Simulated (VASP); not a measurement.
Input of a VASP 6.6.1 run:

Contents of INCAR:

```
  ALGO = Normal
  EDIFF = 1E-6
  ENCUT = 520
  GGA = PE
  ISIF = 2
  ISMEAR = 0
  LASPH = T
  LCHARG = T
  LELF = T
  LREAL = F
  LVHAR = T
  LWAVE = F
  NBANDS = 16
  NELM = 80
  PREC = Accurate
  SIGMA = 0.05
```

File KPOINTS:

```
k-points
0
Gamma
  12 12 12
```

File POSCAR:

```
MnS
1.0
    0.0000000000      2.3768646391      2.3768646391
    2.3768646391      0.0000000000      2.3768646391
    2.3768646391      2.3768646391      0.0000000000
Mn S
1 1
Direct
    0.0000000000      0.0000000000      0.0000000000
    0.5000000000      0.5000000000      0.5000000000
```

Potentials or basis: VASP PAW PBE potentials, release 64 (Mn_pv, S).

Command:

```bash
$ cat potpaw_PBE.64/Mn_pv/POTCAR potpaw_PBE.64/S/POTCAR > POTCAR
$ mpirun -np 1 vasp_std > vasp.out
```

(1) What does it give for the pressure?

## Answers

(1) -5.3 GPa.

Caveat: the run has no spin polarisation.

The PBE single point behind this (2 atoms in its input) took 26 s of wall time on one MPI rank of Intel Xeon Platinum 8488C (Sapphire Rapids). The host was shared with other jobs.
